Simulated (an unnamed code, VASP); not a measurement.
# Two plane-wave programs on Y8Si16H

```
CELL_PARAMETERS angstrom
-3.85000 -6.66840 0.00000
5.77500 -3.33420 0.00000
0.00000 0.00000 8.28000
ATOMIC_POSITIONS crystal
Y 0.75058 0.49995 0.99907
Y 0.74317 0.49733 0.50171
Y 0.49788 0.99080 0.99876
Y 0.49904 0.00727 0.50172
Y 0.24575 0.49910 0.99892
Y 0.25535 0.49638 0.50153
Y 0.99801 0.99929 0.00044
Y 0.99909 0.00242 0.50037
Si 0.49830 0.33005 0.22020
Si 0.49904 0.66378 0.26270
Si 0.49823 0.32838 0.76896
Si 0.49902 0.66307 0.75033
Si 0.24962 0.83049 0.23993
Si 0.24869 0.16636 0.25891
Si 0.25014 0.83081 0.74606
Si 0.24713 0.16600 0.75339
Si 0.99898 0.33402 0.24115
Si 0.99830 0.66857 0.26317
Si 0.99905 0.33579 0.74338
Si 0.99823 0.66994 0.75501
Si 0.74762 0.83194 0.23998
Si 0.74875 0.16779 0.25910
Si 0.74710 0.83237 0.74618
Si 0.75029 0.16749 0.75346
H 0.49923 0.33322 0.50436
```

Alike in both runs: functional PBEsol; k mesh 2 × 3 × 2; occupations fermi-dirac, width 0.05 eV; no spin polarisation.

The unnamed code relaxed the structure, and its values are those at the end. VASP's run is a single point on that final structure, the one shown.

|  | VASP | unnamed code |
| --- | --- | --- |
| version | VASP 6.6.1 | unnamed code |
| potentials or method | VASP PAW PBE potentials, release 64 (Y_sv, Si, H) | scalar-relativistic, plane waves, PAW |
| plane-wave cutoff (eV) | 520 | 420 |
| valence electrons in the cell | 153 | 153 |

```tsv
	VASP	unnamed code	unnamed code less VASP
rms of the force components (eV/Å)	0.011	0.011	-0.0001
```

VASP's potentials were made for PBE, not for PBEsol. With one functional, cell and mesh, what is left measures potentials, basis and numerics.

The k mesh is coarse, so the values compare programs but aren't converged.

Cost of the runs:

|  | unnamed code | VASP |
| --- | --- | --- |
| wall time | 138 s | not given |
| run on | 2 threads | 1 core |
| processor | Arm Neoverse V1 | Intel Xeon Platinum 8488C (Sapphire Rapids) |
| launch command | `dft run input.yaml --threads 2 --pin off --max-ram 5120MiB --backend cpu --events-out ev --progress --plain --runs-dir out` | `mpirun -np 1 vasp_std > vasp.out` |

Each run was timed once on a shared host, so it is rough. The unnamed code's time covers its whole relaxation, of 12 steps. The unnamed code was a development build. These times show the scale of the cost.
